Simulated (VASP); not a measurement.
# AlN in VASP: a series of runs

The runs below take AlN through single point, with PBE+D3(BJ).

Program: VASP 6.6.1. These are calculated values, not measurements. Logs are shortened: lines on timing, memory, paths and dates and some standing lists are left out, and cuts for length are marked.

## (1) The cell of the first run

The cell holds a slab with vacuum, 4 atoms: a = 3.121 Å, b = 3.121 Å, c = 17.500 Å, α = 90.00°, β = 90.00°, γ = 120.00°.

## (2) Single point, PBE+D3(BJ)

Input file INCAR:

```
PREC     = Accurate       # precision mode
ENCUT    = 520            # plane-wave cutoff, eV
EDIFF    = 1E-6           # SCF threshold, eV
ISMEAR   = 0              # smearing method
SIGMA    = 0.05           # smearing width, eV
LREAL    = False          # projectors in reciprocal space
LASPH    = True           # aspherical terms in the spheres
NELM     = 120            # most SCF steps
ALGO     = Normal         # electronic algorithm
ISIF     = 2              # what is computed and relaxed
LWAVE    = False          # write WAVECAR
LCHARG   = False          # write CHGCAR
LDIPOL   = True         
IDIPOL   = 3            
DIPOL    = 0.5 0.5 0.380
GGA      = PE             # functional
IVDW     = 12             # dispersion correction
NBANDS   = 16             # bands
GGA_COMPAT= False        
NELMDL   = -8
```

Input file KPOINTS:

```
regular mesh
0
Gamma
  9 9 1
```

Input file POSCAR:

```
AlN
1.0
    3.1210849907      0.0000000000      0.0000000000
   -1.5605424954      2.7029388893      0.0000000000
    0.0000000000      0.0000000000     17.5000000000
Al N
2 2
Direct
    0.3333333333      0.6666666667      0.2571428571
    0.7777777778      0.2222222222      0.5028571429
    0.6666666667      0.3333333333      0.2571428571
    0.4444444444      0.5555555556      0.5028571429
```

Potentials or basis: VASP PAW PBE potentials, release 64 (Al, N).

Launch:

```sh
$ cat potpaw_PBE.64/Al/POTCAR potpaw_PBE.64/N/POTCAR > POTCAR
$ mpirun -np 1 vasp_std > vasp.out
```

OUTCAR:

```text
PREC = Accurate
   ENCUT = 520
   EDIFF = 1E-6
   ISMEAR = 0
   LREAL = False
   LASPH = True
   NELM = 120
   ISIF = 2
   GGA = PE
   IVDW = 12
   NELMDL = -8
 IVDW          = 12

 ion  position               nearest neighbor table
   1  0.333  0.667  0.257-   3 1.80   3 1.80   3 1.80
   2  0.778  0.222  0.503-   4 1.80   4 1.80   4 1.80
   3  0.667  0.333  0.257-   1 1.80   1 1.80   1 1.80
   4  0.444  0.556  0.503-   2 1.80   2 1.80   2 1.80

  LATTYP: Found a hexagonal cell.
 ALAT       =     3.1210849907
 C/A-ratio  =     5.6070244970

  Lattice vectors:

 A1 = (   3.1210849907,   0.0000000000,   0.0000000000)
 A2 = (  -1.5605424954,   2.7029388893,   0.0000000000)
 A3 = (   0.0000000000,   0.0000000000,  17.5000000000)

Analysis of symmetry for initial positions (statically):
=====================================================================
 Subroutine PRICEL returns:
 Original cell was already a primitive cell.

 Routine SETGRP: Setting up the symmetry group for a
 hexagonal supercell.

 Subroutine GETGRP returns: Found  4 space group operations
 (whereof  2 operations were pure point group operations)
 out of a pool of 24 trial point group operations.

The static configuration has the point symmetry C_1h.
 The point group associated with its full space group is C_2h.

Analysis of symmetry for dynamics (positions and initial velocities):
=====================================================================
 Subroutine PRICEL returns:
 Original cell was already a primitive cell.

 Routine SETGRP: Setting up the symmetry group for a
 hexagonal supercell.

 Subroutine GETGRP returns: Found  4 space group operations
 (whereof  2 operations were pure point group operations)
 out of a pool of 24 trial point group operations.

The dynamic configuration has the point symmetry C_1h.
 The point group associated with its full space group is C_2h.

 Subroutine INISYM returns: Found  4 space group operations
 (whereof  2 operations are pure point group operations),
 and found     1 'primitive' translations

----------------------------------------------------------------------------------------

                                     Primitive cell

  volume of cell :     147.6318

  direct lattice vectors                    reciprocal lattice vectors
     3.121084991  0.000000000  0.000000000     0.320401400  0.184983834  0.000000000
    -1.560542495  2.702938889  0.000000000     0.000000000  0.369967669  0.000000000
     0.000000000  0.000000000 17.500000000     0.000000000  0.000000000  0.057142857

  length of vectors
     3.121084991  3.121084991 17.500000000     0.369967669  0.369967669  0.057142857

  position of ions in fractional coordinates (direct lattice)
     0.333333333  0.666666667  0.257142857
     0.777777778  0.222222222  0.502857143
     0.666666667  0.333333333  0.257142857
     0.444444444  0.555555556  0.502857143

  ion indices of the primitive-cell ions
   primitive index   ion index
                 1           1
                 2           2
                 3           3
                 4           4

----------------------------------------------------------------------------------------

 KPOINTS: regular mesh

Automatic generation of k-mesh.
 Grid dimensions read from file:
 generate k-points for:    9    9    1

 Generating k-lattice:

  Cartesian coordinates                     Fractional coordinates (reciprocal lattice)
     0.035600156  0.020553759  0.000000000     0.111111111  0.000000000  0.000000000
     0.000000000  0.041107519  0.000000000     0.000000000  0.111111111  0.000000000
     0.000000000  0.000000000  0.057142857     0.000000000  0.000000000  1.000000000

  Length of vectors
     0.041107519  0.041107519  0.057142857

  Shift w.r.t. Gamma in fractional coordinates (k-lattice)
     0.000000000  0.000000000  0.000000000

 Subroutine IBZKPT returns following result:
 ===========================================

 Found     25 irreducible k-points:

 Following reciprocal coordinates:
            Coordinates               Weight
  0.000000  0.000000  0.000000      1.000000
  0.111111 -0.000000  0.000000      4.000000
 -0.111111  0.111111  0.000000      2.000000
  0.222222  0.000000  0.000000      4.000000
 -0.222222  0.222222  0.000000      2.000000
  0.333333  0.000000  0.000000      4.000000
[... 16 lines left out ...]
 -0.222222 -0.444444  0.000000      4.000000
  0.444444  0.333333  0.000000      4.000000
   k-points           NKPTS =     25   k-points in BZ     NKDIM =     25   number of bands    NBANDS=     16
   number of dos      NEDOS =    301   number of ions     NIONS =      4
   total plane-waves  NPLWV =  80640
   dimension x,y,z NGX =    24 NGY =   24 NGZ =  140
   dimension x,y,z NGXF=    48 NGYF=   48 NGZF=  280
   ions per type =               2   2
   NGX,Y,Z   is equivalent  to a cutoff of  12.78, 12.78, 13.30 a.u.
   NGXF,Y,Z  is equivalent  to a cutoff of  25.57, 25.57, 26.60 a.u.
 SYSTEM =  unknown system
   PREC   = accura    normal or accurate (medium, high low for compatibility)
   ISTART =      0    job   : 0-new  1-cont  2-samecut
   ICHARG =      2    charge: 1-file 2-atom 10-const
   ISPIN  =      1    spin polarized calculation?
   LNONCOLLINEAR =      F non collinear calculations
   LSORBIT =      F    spin-orbit coupling
   LASPH  =      T    aspherical Exc in radial PAW
   ENCUT  =  520.0 eV  38.22 Ry    6.18 a.u.   5.80  5.80 32.54*2*pi/ulx,y,z
   NELM   =    120;   NELMIN=  2; NELMDL= -8     # of ELM steps
   EDIFF  = 0.1E-05   stopping-criterion for ELM
   LREAL  =      F    real-space projection
   EDIFFG = 0.1E-04   stopping-criterion for IOM
   NSW    =      0    number of steps for IOM
   IBRION =     -1    ionic relax: 0-MD 1-quasi-New 2-CG
   NFREE  =      0    steps in history (QN), initial steepest desc. (CG)
   ISIF   =      2    stress and relaxation
   ISYM   =      2    0-nonsym 1-usesym 2-fastsym
   POTIM  = 0.5000    time-step for ionic-motion
   TEBEG  =    0.0;   TEEND  =   0.0 temperature during run
   PSTRESS=    0.0 pullay stress
   NELECT =      16.0000    total number of electrons
   NUPDOWN=      -1.0000    fix difference up-down
   EMIN   =  10.00;   EMAX   =-10.00  energy-range for DOS
   EFERMI =   0.00;   METHOD = LEGACY
   ISMEAR =     0;   SIGMA  =   0.05  broadening in eV -4-tet -1-fermi 0-gaus
   EFERMI_NEDOS =   21; number of points for ismear=-14 and -15
   IALGO  =     38    algorithm
   IMIX   =      4    mixing-type and parameters
     AMIX     =   0.40;   BMIX     =  1.00
     AMIX_MAG =   1.60;   BMIX_MAG =  1.00
  volume/ion in A,a.u.               =      36.91       249.07
  Fermi-wavevector in a.u.,A,eV,Ry     =   0.780527  1.474983  8.288984  0.609223
  Thomas-Fermi vector in A             =   1.883857
   LORBIT       =      0    0 simple, 1 ext, 2 COOP (PROOUT), +10 PAW based schemes
   GGA     = PE    functional components
   LHFCALC =     F    Hartree Fock is set to
   AEXX    =    0.0000 exact exchange contribution
   IVDW    =    12    specifies the selected vdW correction
   LEPSILON=     F    determine dielectric tensor
   LRPA    =     F    only Hartree local field effects (RPA)
 non-spin polarized calculation
 Gauss-broadening in eV      SIGMA  =   0.05
  energy-cutoff  :      520.00
  volume of cell :      147.63
 maximum number of plane-waves:      4006
   NGX = 11   NGY = 11   NGZ = 65

 dipolmoment           0.000000      0.000000      0.000109 electrons x Angstroem

 number of electron      16.0000000 magnetization

 dipolmoment           0.000000      0.000000     -0.000000 electrons x Angstroem

 Free energy of the ion-electron system (eV)
  ---------------------------------------------------
  ext. energy  EPLUGINS =         0.00000000
  ---------------------------------------------------
  free energy    TOTEN  =       -27.75873659 eV

  energy without entropy =      -27.75873659  energy(sigma->0) =      -27.75873659

 E-fermi :  -1.8323     XC(G=0):  -4.3331

 val. band max:       -2.0629962240   @ k =   0.3333   0.3333   0.0000
 cond. band min:       0.4479097458   @ k =   0.0000   0.0000   0.0000
 fundamental gap:      2.5109059698
 Fermi energy:        -1.8323100702

 k-point     1 :       0.0000    0.0000    0.0000
  band No.  band energies     occupation
      1     -15.8111      2.00000
      2     -15.7811      2.00000
      3      -4.6469      2.00000
      4      -4.0983      2.00000
      5      -2.8091      2.00000
      6      -2.8077      2.00000
[... 8 lines left out ...]
     15       6.0706      0.00000
     16       8.1649      0.00000

 k-point     2 :       0.1111   -0.0000    0.0000
  band No.  band energies     occupation
      1     -15.6786      2.00000
      2     -15.6497      2.00000
      3      -4.4722      2.00000
      4      -3.9442      2.00000
      5      -3.4606      2.00000
      6      -3.4293      2.00000
[... 8 lines left out ...]
     15       6.1807      0.00000
     16       8.2531      0.00000

 k-point     3 :      -0.1111    0.1111    0.0000
  band No.  band energies     occupation
      1     -15.6785      2.00000
      2     -15.6498      2.00000
      3      -4.4722      2.00000
      4      -3.9449      2.00000
      5      -3.4576      2.00000
      6      -3.4312      2.00000
[... 8 lines left out ...]
     15       6.1795      0.00000
     16       8.2413      0.00000

 k-point     4 :       0.2222    0.0000    0.0000
  band No.  band energies     occupation
      1     -15.3143      2.00000
      2     -15.2890      2.00000
      3      -4.7804      2.00000
      4      -4.7374      2.00000
      5      -3.9580      2.00000
      6      -3.4840      2.00000
[... 8 lines left out ...]
     15       6.6427      0.00000
     16       7.4756      0.00000

 k-point     5 :      -0.2222    0.2222    0.0000
  band No.  band energies     occupation
      1     -15.3141      2.00000
      2     -15.2892      2.00000
      3      -4.7755      2.00000
      4      -4.7430      2.00000
      5      -3.9554      2.00000
      6      -3.4857      2.00000
[... 8 lines left out ...]
     15       6.6469      0.00000
     16       7.4818      0.00000

 k-point     6 :       0.3333    0.0000    0.0000
  band No.  band energies     occupation
      1     -14.8338      2.00000
      2     -14.8143      2.00000
      3      -6.0485      2.00000
      4      -6.0065      2.00000
      5      -3.3799      2.00000
      6      -3.3742      2.00000
[... 8 lines left out ...]
     15       6.3604      0.00000
     16       7.2215      0.00000
[... 267 lines left out ...]
 k-point    21 :      -0.2222    0.4444    0.0000
  band No.  band energies     occupation
      1     -14.6053      2.00000
      2     -14.5905      2.00000
      3      -6.0804      2.00000
      4      -6.0446      2.00000
      5      -4.3137      2.00000
      6      -4.2923      2.00000
[... 8 lines left out ...]
     15       6.8371      0.00000
     16       7.1370      0.00000

 k-point    22 :       0.3333    0.2222    0.0000
  band No.  band energies     occupation
      1     -14.3147      2.00000
      2     -14.3043      2.00000
      3      -6.4033      2.00000
      4      -6.3671      2.00000
      5      -4.8737      2.00000
      6      -4.8578      2.00000
[... 8 lines left out ...]
     15       6.9152      0.00000
     16       7.8480      0.00000

 k-point    23 :      -0.2222   -0.4444    0.0000
  band No.  band energies     occupation
      1     -14.3141      2.00000
      2     -14.3049      2.00000
      3      -6.4048      2.00000
      4      -6.3652      2.00000
      5      -4.8791      2.00000
      6      -4.8529      2.00000
[... 8 lines left out ...]
     15       6.9678      0.00000
     16       7.8115      0.00000

 k-point    24 :       0.4444    0.3333    0.0000
  band No.  band energies     occupation
      1     -14.3126      2.00000
      2     -14.3064      2.00000
      3      -6.3969      2.00000
      4      -6.3731      2.00000
      5      -4.8793      2.00000
      6      -4.8526      2.00000
[... 8 lines left out ...]
     15       6.7934      0.00000
     16       7.9213      0.00000

 [... further k-points ...]

------------------------ aborting loop because EDIFF is reached ----------------------------------------

 vacuum level on the upper side and lower side of the slab       (xc-potential included)        -0.110        -0.110

 Edisp (eV)   -0.47001

 E8    (eV) :    -0.1869

  FORCE on cell =-STRESS in cart. coord.  units (eV):
  Direction    XX          YY          ZZ          XY          YZ          ZX
  --------------------------------------------------------------------------------------
  -------------------------------------------------------------------------------------
  Total      -0.06938    -0.07088    -0.49671    -0.00129     0.04704    -0.08148
  in kB      -0.75299    -0.76919    -5.39060    -0.01403     0.51051    -0.88422
  external pressure =       -2.30 kB  Pullay stress =        0.00 kB

 VOLUME and BASIS-vectors are now :
 -----------------------------------------------------------------------------
  energy-cutoff  :      520.00
  volume of cell :      147.63
      direct lattice vectors                 reciprocal lattice vectors
     3.121084991  0.000000000  0.000000000     0.320401400  0.184983834  0.000000000
    -1.560542495  2.702938889  0.000000000     0.000000000  0.369967669  0.000000000
     0.000000000  0.000000000 17.500000000     0.000000000  0.000000000  0.057142857

 POSITION                                       TOTAL-FORCE (eV/Angst)
 -----------------------------------------------------------------------------------
     -0.00000      1.80196      4.50000         0.004801     -0.002772      0.105337
      2.08072      0.60065      8.80000        -0.004801      0.002772     -0.105337
      1.56054      0.90098      4.50000         0.014204     -0.008201      0.002562
      0.52018      1.50163      8.80000        -0.014204      0.008201     -0.002562
 -----------------------------------------------------------------------------------
    total drift:                               -0.000001      0.000001      0.000010

  FREE ENERGIE OF THE ION-ELECTRON SYSTEM (eV)
  ---------------------------------------------------
  free  energy   TOTEN  =       -28.2287482069 eV

  energy  without entropy=      -28.2287482069  energy(sigma->0) =      -28.22874821

 vacuum level on the upper side and lower side of the slab         3.132         3.133
```

Wall time 53 s (1 thread of Intel Xeon 6975P-C (Granite Rapids), shared host); peak memory 0.28 GiB.

Results:

```
Free energy                : -28.2287 eV
Largest force              : 0.105 eV/Å
Band gap on the k mesh     : 2.51 eV, indirect (least direct gap 3.25 eV)
Dispersion energy per atom : -0.118 eV
```

Forces on the atoms (eV/Å):
```
Al   0.005 -0.003  0.105
Al  -0.005  0.003 -0.105
N    0.014 -0.008  0.003
N   -0.014  0.008 -0.003
```

[end of part 1 of 2]
